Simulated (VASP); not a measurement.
# InP3 (I4/mmm) in VASP: a series of runs

The runs below take InP3 through single point, relaxation of cell and atoms, with PBE.

All numbers are computed with VASP 6.6.1; they aren't measurements. Logs are shortened: lines on timing, memory, paths and dates and some standing lists are left out, and cuts for length are marked.

### 1 The cell of the first run

Symmetry: I4/mmm, No. 139, tetragonal system. The conventional cell has a = 3.652 Å, b = 3.652 Å, c = 11.253 Å, α = 90.00°, β = 90.00°, γ = 90.00°. Within 3.4 Å of In (site symmetry 4/mmm) lie 12 P at 2.58 to 3.35 Å. Within 3.4 Å of P (site symmetry 4/mmm) lie 4 In at 2.58 Å and 8 P at 3.35 Å. Within 3.4 Å of P (site symmetry -4m2) lie 8 P at 2.58 to 3.35 Å and 4 In at 3.35 Å.

### 2 Single point, PBE

INCAR reads:

```
SYSTEM = InP3
ALGO = Normal
EDIFF = 1E-6
ENCUT = 520
GGA = PE
ISIF = 2
ISMEAR = 0
LASPH = .TRUE.
LCHARG = .FALSE.
LREAL = .FALSE.
LWAVE = .FALSE.
NBANDS = 22
NELM = 60
PREC = Accurate
SIGMA = 0.1
```

KPOINTS reads:

```
k-points
0
G
  6 6 6
  0 0 0
```

POSCAR reads:

```
InP3
1.0
   -1.8261932718      1.8261932718      5.6263752769
    1.8261932718     -1.8261932718      5.6263752769
    1.8261932718      1.8261932718     -5.6263752769
In P
1 3
Direct
    0.0000000000      0.0000000000      0.0000000000
    0.5000000000      0.5000000000      0.0000000000
    0.2500000000      0.7500000000      0.5000000000
    0.7500000000      0.2500000000      0.5000000000
```

Potentials or basis: VASP PAW PBE potentials, release 64 (In_d, P).

The run is started by

```
$ cat potpaw_PBE.64/In_d/POTCAR potpaw_PBE.64/P/POTCAR > POTCAR
$ mpirun -np 1 vasp_std > vasp.out
```

OUTCAR:

```text
SYSTEM = InP3
   EDIFF = 1E-6
   ENCUT = 520
   GGA = PE
   ISIF = 2
   ISMEAR = 0
   LASPH = .TRUE.
   LREAL = .FALSE.
   NELM = 60
   PREC = Accurate

 ion  position               nearest neighbor table
   1  0.000  0.000  0.000-   2 2.58   2 2.58   2 2.58   2 2.58   4 3.35   3 3.35   4 3.35   3 3.35
                             4 3.35   4 3.35   3 3.35   3 3.35
   2  0.500  0.500  0.000-   1 2.58   1 2.58   1 2.58   1 2.58
   3  0.250  0.750  0.500-   4 2.58   4 2.58   4 2.58   4 2.58   1 3.35   1 3.35   1 3.35   1 3.35

   4  0.750  0.250  0.500-   3 2.58   3 2.58   3 2.58   3 2.58   1 3.35   1 3.35   1 3.35   1 3.35

  LATTYP: Found a body centered tetragonal cell.
 ALAT       =     3.6523865436
 C/A-ratio  =     3.0809308981

  Lattice vectors:

 A1 = (  -1.8261932718,   1.8261932718,   5.6263752769)
 A2 = (   1.8261932718,  -1.8261932718,   5.6263752769)
 A3 = (   1.8261932718,   1.8261932718,  -5.6263752769)

Analysis of symmetry for initial positions (statically):
=====================================================================
 Subroutine PRICEL returns:
 Original cell was already a primitive cell.

 Routine SETGRP: Setting up the symmetry group for a
 body centered tetragonal supercell.

 Subroutine GETGRP returns: Found 16 space group operations
 (whereof 16 operations were pure point group operations)
 out of a pool of 16 trial point group operations.

The static configuration has the point symmetry D_4h.

Analysis of symmetry for dynamics (positions and initial velocities):
=====================================================================
 Subroutine PRICEL returns:
 Original cell was already a primitive cell.

 Routine SETGRP: Setting up the symmetry group for a
 body centered tetragonal supercell.

 Subroutine GETGRP returns: Found 16 space group operations
 (whereof 16 operations were pure point group operations)
 out of a pool of 16 trial point group operations.

The dynamic configuration has the point symmetry D_4h.

 Subroutine INISYM returns: Found 16 space group operations
 (whereof 16 operations are pure point group operations),
 and found     1 'primitive' translations

----------------------------------------------------------------------------------------

                                     Primitive cell

  volume of cell :      75.0554

  direct lattice vectors                    reciprocal lattice vectors
    -1.826193272  1.826193272  5.626375277     0.000000000  0.273793583  0.088867161
     1.826193272 -1.826193272  5.626375277     0.273793583  0.000000000  0.088867161
     1.826193272  1.826193272 -5.626375277     0.273793583  0.273793583  0.000000000

  length of vectors
     6.190804672  6.190804672  6.190804672     0.287854649  0.287854649  0.387202599

  position of ions in fractional coordinates (direct lattice)
     0.000000000  0.000000000  0.000000000
     0.500000000  0.500000000  0.000000000
     0.250000000  0.750000000  0.500000000
     0.750000000  0.250000000  0.500000000

  ion indices of the primitive-cell ions
   primitive index   ion index
                 1           1
                 2           2
                 3           3
                 4           4

----------------------------------------------------------------------------------------

 KPOINTS: k-points

Automatic generation of k-mesh.
 Grid dimensions read from file:
 generate k-points for:    6    6    6

 Generating k-lattice:

  Cartesian coordinates                     Fractional coordinates (reciprocal lattice)
     0.000000000  0.045632264  0.014811194     0.166666667  0.000000000  0.000000000
     0.045632264  0.000000000  0.014811194     0.000000000  0.166666667  0.000000000
     0.045632264  0.045632264  0.000000000     0.000000000  0.000000000  0.166666667

  Length of vectors
     0.047975775  0.047975775  0.064533767

  Shift w.r.t. Gamma in fractional coordinates (k-lattice)
     0.000000000  0.000000000  0.000000000

 Subroutine IBZKPT returns following result:
 ===========================================

 Found     30 irreducible k-points:

 Following reciprocal coordinates:
            Coordinates               Weight
  0.000000  0.000000  0.000000      1.000000
  0.166667 -0.000000  0.000000      8.000000
  0.333333  0.000000  0.000000      8.000000
  0.500000 -0.000000  0.000000      4.000000
  0.166667  0.166667  0.000000      8.000000
  0.333333  0.166667  0.000000     16.000000
[... 16 lines left out ...]
 -0.333333 -0.333333  0.166667      8.000000
 -0.166667 -0.333333  0.166667      8.000000
 [... further k-points ...]
   k-points           NKPTS =     30   k-points in BZ     NKDIM =     30   number of bands    NBANDS=     22
   number of dos      NEDOS =    301   number of ions     NIONS =      4
   total plane-waves  NPLWV = 110592
   dimension x,y,z NGX =    48 NGY =   48 NGZ =   48
   dimension x,y,z NGXF=    96 NGYF=   96 NGZF=   96
   ions per type =               1   3
   NGX,Y,Z   is equivalent  to a cutoff of  12.89, 12.89, 12.89 a.u.
   NGXF,Y,Z  is equivalent  to a cutoff of  25.78, 25.78, 25.78 a.u.
 SYSTEM =  InP3
   PREC   = accura    normal or accurate (medium, high low for compatibility)
   ISTART =      0    job   : 0-new  1-cont  2-samecut
   ICHARG =      2    charge: 1-file 2-atom 10-const
   ISPIN  =      1    spin polarized calculation?
   LNONCOLLINEAR =      F non collinear calculations
   LSORBIT =      F    spin-orbit coupling
   LASPH  =      T    aspherical Exc in radial PAW
   ENCUT  =  520.0 eV  38.22 Ry    6.18 a.u.  11.51 11.51 11.51*2*pi/ulx,y,z
   NELM   =     60;   NELMIN=  2; NELMDL= -5     # of ELM steps
   EDIFF  = 0.1E-05   stopping-criterion for ELM
   LREAL  =      F    real-space projection
   EDIFFG = 0.1E-04   stopping-criterion for IOM
   NSW    =      0    number of steps for IOM
   IBRION =     -1    ionic relax: 0-MD 1-quasi-New 2-CG
   NFREE  =      0    steps in history (QN), initial steepest desc. (CG)
   ISIF   =      2    stress and relaxation
   ISYM   =      2    0-nonsym 1-usesym 2-fastsym
   POTIM  = 0.5000    time-step for ionic-motion
   TEBEG  =    0.0;   TEEND  =   0.0 temperature during run
   PSTRESS=    0.0 pullay stress
   NELECT =      28.0000    total number of electrons
   NUPDOWN=      -1.0000    fix difference up-down
   EMIN   =  10.00;   EMAX   =-10.00  energy-range for DOS
   EFERMI =   0.00;   METHOD = LEGACY
   ISMEAR =     0;   SIGMA  =   0.10  broadening in eV -4-tet -1-fermi 0-gaus
   EFERMI_NEDOS =   21; number of points for ismear=-14 and -15
   IALGO  =     38    algorithm
   IMIX   =      4    mixing-type and parameters
     AMIX     =   0.40;   BMIX     =  1.00
     AMIX_MAG =   1.60;   BMIX_MAG =  1.00
  volume/ion in A,a.u.               =      18.76       126.62
  Fermi-wavevector in a.u.,A,eV,Ry     =   1.178510  2.227062 18.896955  1.388887
  Thomas-Fermi vector in A             =   2.314838
   LORBIT       =      0    0 simple, 1 ext, 2 COOP (PROOUT), +10 PAW based schemes
   GGA     = PE    functional components
   LHFCALC =     F    Hartree Fock is set to
   AEXX    =    0.0000 exact exchange contribution
   IVDW    =     0    specifies the selected vdW correction
   LEPSILON=     F    determine dielectric tensor
   LRPA    =     F    only Hartree local field effects (RPA)
 non-spin polarized calculation
 Gauss-broadening in eV      SIGMA  =   0.10
  energy-cutoff  :      520.00
  volume of cell :       75.06
 maximum number of plane-waves:      2037
 NGX is ok and might be reduce to    48
   NGX = 23   NGY = 23   NGZ = 23

 number of electron      28.0000000 magnetization

 Free energy of the ion-electron system (eV)
  ---------------------------------------------------
  ext. energy  EPLUGINS =         0.00000000
  ---------------------------------------------------
  free energy    TOTEN  =       -16.43029297 eV

  energy without entropy =      -16.42094415  energy(sigma->0) =      -16.42561856

 E-fermi :   7.5533     XC(G=0): -10.6536

 val. band max:        7.5503907174   @ k =   0.5000   0.5000   0.5000
 cond. band min:       7.5814854454   @ k =  -0.1667  -0.3333   0.1667
 fundamental gap:      0.0310947279
 Fermi energy:         7.5532683601

 k-point     1 :       0.0000    0.0000    0.0000
  band No.  band energies     occupation
      1      -7.2298      2.00000
      2      -6.9894      2.00000
      3      -6.9201      2.00000
      4      -6.8489      2.00000
      5      -6.8489      2.00000
      6      -6.1590      2.00000
[... 14 lines left out ...]
     21      15.4133      0.00000
     22      15.6641      0.00000

 k-point     2 :       0.1667   -0.0000    0.0000
  band No.  band energies     occupation
      1      -7.1682      2.00000
      2      -6.9562      2.00000
      3      -6.9529      2.00000
      4      -6.8717      2.00000
      5      -6.8464      2.00000
      6      -5.8625      2.00000
[... 14 lines left out ...]
     21      14.5141      0.00000
     22      15.0698      0.00000

 k-point     3 :       0.3333    0.0000    0.0000
  band No.  band energies     occupation
      1      -7.0753      2.00000
      2      -7.0171      2.00000
      3      -6.9187      2.00000
      4      -6.8665      2.00000
      5      -6.8416      2.00000
      6      -4.9680      2.00000
[... 14 lines left out ...]
     21      13.8472      0.00000
     22      15.2465      0.00000

 k-point     4 :       0.5000   -0.0000    0.0000
  band No.  band energies     occupation
      1      -7.0486      2.00000
      2      -7.0422      2.00000
      3      -6.9417      2.00000
      4      -6.8392      2.00000
      5      -6.8110      2.00000
      6      -3.7517      2.00000
[... 14 lines left out ...]
     21      12.5796      0.00000
     22      16.4594      0.00000

 k-point     5 :       0.1667    0.1667    0.0000
  band No.  band energies     occupation
      1      -7.1270      2.00000
      2      -6.9938      2.00000
      3      -6.9271      2.00000
      4      -6.8727      2.00000
      5      -6.8656      2.00000
      6      -5.5090      2.00000
[... 14 lines left out ...]
     21      13.8268      0.00000
     22      14.1918      0.00000

 k-point     6 :       0.3333    0.1667    0.0000
  band No.  band energies     occupation
      1      -7.1258      2.00000
      2      -7.0109      2.00000
      3      -6.9147      2.00000
      4      -6.8621      2.00000
      5      -6.8458      2.00000
      6      -4.5693      2.00000
[... 14 lines left out ...]
     21      14.8108      0.00000
     22      15.4064      0.00000

 k-point     7 :       0.5000    0.1667    0.0000
  band No.  band energies     occupation
      1      -7.1579      2.00000
      2      -6.9960      2.00000
      3      -6.9351      2.00000
      4      -6.8589      2.00000
      5      -6.7954      2.00000
      6      -3.4394      2.00000
[... 324 lines left out ...]
      6      -3.4945      2.00000
[... 14 lines left out ...]
     21      15.6405      0.00000
     22      16.0359      0.00000

 k-point    21 :      -0.3333    0.5000    0.1667
  band No.  band energies     occupation
      1      -7.1261      2.00000
      2      -7.0087      2.00000
      3      -6.9178      2.00000
      4      -6.8618      2.00000
      5      -6.8459      2.00000
      6      -4.3271      2.00000
[... 14 lines left out ...]
     21      14.9719      0.00000
     22      15.9140      0.00000

 k-point    22 :      -0.1667    0.5000    0.1667
  band No.  band energies     occupation
      1      -7.0749      2.00000
      2      -7.0171      2.00000
      3      -6.9223      2.00000
      4      -6.8661      2.00000
      5      -6.8412      2.00000
      6      -4.7285      2.00000
[... 14 lines left out ...]
     21      13.3373      0.00000
     22      15.3876      0.00000

 k-point    23 :      -0.3333   -0.3333    0.1667
  band No.  band energies     occupation
      1      -7.1275      2.00000
      2      -6.9918      2.00000
      3      -6.9277      2.00000
      4      -6.8779      2.00000
      5      -6.8638      2.00000
      6      -5.2770      2.00000
[... 14 lines left out ...]
     21      13.6820      0.00000
     22      14.0192      0.00000

 k-point    24 :      -0.1667   -0.3333    0.1667
  band No.  band energies     occupation
      1      -7.1686      2.00000
      2      -6.9566      2.00000
      3      -6.9529      2.00000
      4      -6.8742      2.00000
      5      -6.8459      2.00000
      6      -5.6894      2.00000
[... 14 lines left out ...]
     21      13.8554      0.00000
     22      14.6321      0.00000

 [... further k-points ...]

------------------------ aborting loop because EDIFF is reached ----------------------------------------

  FORCE on cell =-STRESS in cart. coord.  units (eV):
  Direction    XX          YY          ZZ          XY          YZ          ZX
  --------------------------------------------------------------------------------------
  -------------------------------------------------------------------------------------
  Total        0.0599673      0.0599673      0.1025874      0.0000000      0.0000000      0.0000000
  in kB        1.2800967      1.2800967      2.1898905      0.0000000      0.0000000      0.0000000
  external PRESSURE =       1.5833613 kB  Pullay stress =       0.0000000 kB

 VOLUME and BASIS-vectors are now :
 -----------------------------------------------------------------------------
  energy-cutoff  :      520.00
  volume of cell :       75.06
      direct lattice vectors                 reciprocal lattice vectors
    -1.826193272  1.826193272  5.626375277     0.000000000  0.273793583  0.088867161
     1.826193272 -1.826193272  5.626375277     0.273793583  0.000000000  0.088867161
     1.826193272  1.826193272 -5.626375277     0.273793583  0.273793583  0.000000000

 POSITION                                       TOTAL-FORCE (eV/Angst)
 -----------------------------------------------------------------------------------
      0.00000      0.00000      0.00000         0.000000     -0.000000      0.000000
      0.00000      0.00000      5.62638         0.000000     -0.000000      0.000000
      1.82619      0.00000      2.81319        -0.000000     -0.000000     -0.000000
      0.00000      1.82619      2.81319         0.000000      0.000000     -0.000000
 -----------------------------------------------------------------------------------
    total drift:                                0.000000     -0.000000      0.000000

  FREE ENERGIE OF THE ION-ELECTRON SYSTEM (eV)
  ---------------------------------------------------
  free  energy   TOTEN  =       -16.4302929678 eV

  energy  without entropy=      -16.4209441498  energy(sigma->0) =      -16.42561856
```

It used 240 s of CPU time on 1 thread of AMD EPYC 7R13 Processor (Zen 3), on a shared host.

Results:

```
Free energy            : -16.4303 eV
Pressure               : 0.2 GPa
Band gap on the k mesh : zero (band 14 reaches 8.67 eV, above the bottom of band 15 at 6.55 eV)
```

Levels at points of the mesh, in eV from the Fermi level:
| k point | band 12 | band 13 | band 14 | band 15 | band 16 | band 17 |
| --- | --- | --- | --- | --- | --- | --- |
| (0.00, 0.00, 0.00) | -1.87 | -1.87 | -0.29 | 1.08 | 1.24 | 3.31 |
| (0.50, 0.00, 0.00) | -0.91 | -0.80 | 0.43 | 0.52 | 0.55 | 1.60 |
| (0.50, 0.50, 0.00) | -4.49 | -3.03 | -1.31 | -0.99 | 0.38 | 3.12 |
| (0.50, 0.50, 0.50) | -2.21 | -1.27 | -1.27 | 0.00 | 1.65 | 4.16 |

Caveat: the k points lie up to 0.41 Å⁻¹ apart; spin-orbit coupling is left out, which moves the levels of the heavy elements.

### 3 Relaxation of cell and atoms, PBE

This run uses another cell than the first one, of 19.85 Å³/atom, 1.058 times its volume.

INCAR reads:

```
SYSTEM = InP3
PREC = Accurate
ENCUT = 600
EDIFF = 1E-6
ISMEAR = 0
SIGMA = 0.1
LREAL = .False.
LASPH = .True.
NELM = 80
ALGO = Normal
ISIF = 3
LWAVE = .False.
LCHARG = .False.
GGA = PE
IBRION = 2
NSW = 90
EDIFFG = -0.04
```

KPOINTS reads:

```
regular mesh
0
Gamma
  6 6 6
  0 0 0
```

POSCAR reads:

```
InP3
1.0
   -2.0714307985      2.0714307985      4.6270921732
    2.0714307985     -2.0714307985      4.6270921732
    2.0714307985      2.0714307985     -4.6270921732
In P
1 3
Direct
    0.0000000000      0.0000000000      0.0000000000
    0.5000000000      0.5000000000      0.0000000000
    0.2500000000      0.7500000000      0.5000000000
    0.7500000000      0.2500000000      0.5000000000
```

Potentials or basis: VASP PAW PBE potentials, release 64 (In_d, P).

The run is started by

```
$ cat potpaw_PBE.64/In_d/POTCAR potpaw_PBE.64/P/POTCAR > POTCAR
$ mpirun -np 1 vasp_std > vasp.out
```

It took 36 min on 1 thread of AMD EPYC 7R13 (Zen 3), shared host; peak memory 0.32 GiB.

Results (log left out):

| Property | Result |
| --- | --- |
| Free energy | -16.4292 eV |
| Relaxed volume | 18.85 Å³/atom |
| Relaxed cell | a = 6.207 Å, b = 6.207 Å, c = 6.207 Å, α = 145.75°, β = 145.75°, γ = 49.22° |
| Space group after relaxing (to 0.05 Å) | I4/mmm (No. 139) |
| Energy gained by relaxing | 182.5 meV/atom |
| Ionic steps | 15 |
| Pressure after relaxing | -0.1 GPa |
| Band gap on the k mesh | zero (band 14 reaches 8.62 eV, above the bottom of band 15 at 6.50 eV) |

Step by step:
| step | energy change (eV) | largest force (eV/Å) | pressure (GPa) | volume (Å³) |
| --- | --- | --- | --- | --- |
| 1 | 0.0000 | 0.0000 | -6.25 | 79.42 |
| 2 | -0.2012 | 0.0000 | 0.61 | 70.83 |
| 3 | -0.2012 | 0.0000 | 0.64 | 70.79 |
| 4 | -0.2433 | 0.0000 | 1.15 | 70.65 |
| 5 | -0.4409 | 0.0000 | 2.41 | 70.03 |
| 6 | -0.5482 | 0.0000 | 8.98 | 67.87 |
| 7 | -0.5735 | 0.0000 | 7.18 | 68.40 |
| 8 | -0.5877 | 0.0000 | 7.00 | 68.66 |
| 9 | -0.6232 | 0.0000 | 6.52 | 69.44 |
| 10 | -0.6231 | 0.0000 | 6.21 | 70.92 |
| 11 | -0.6323 | 0.0000 | 6.32 | 70.42 |
| 12 | -0.6597 | 0.0000 | 5.26 | 71.12 |
| 13 | -0.7143 | 0.0000 | 2.38 | 73.27 |
| 14 | -0.7099 | 0.0000 | -2.41 | 77.70 |
| 15 | -0.7298 | 0.0000 | -0.12 | 75.39 |

Final structure:
```
In P
1.0
    -1.82766    1.82766    5.64277
     1.82766   -1.82766    5.64277
     1.82766    1.82766   -5.64277
In P
1 3
Cartesian
  0.0000 0.0000 0.0000
  0.0000 0.0000 5.6428
  1.8277 0.0000 2.8214
  0.0000 1.8277 2.8214
```

Levels at points of the mesh, in eV from the Fermi level:
```
           k point  band 12  band 13  band 14  band 15  band 16  band 17
(0.00, 0.00, 0.00)    -1.86    -1.86    -0.30     1.08     1.25     3.31
(0.50, 0.00, 0.00)    -0.89    -0.78     0.44     0.53     0.55     1.58
(0.50, 0.50, 0.00)    -4.47    -3.03    -1.29    -0.97     0.38     3.12
(0.50, 0.50, 0.50)    -2.21    -1.27    -1.27     0.00     1.67     4.16
```

Caveat: spin-orbit coupling is left out, which moves the levels of the heavy elements.
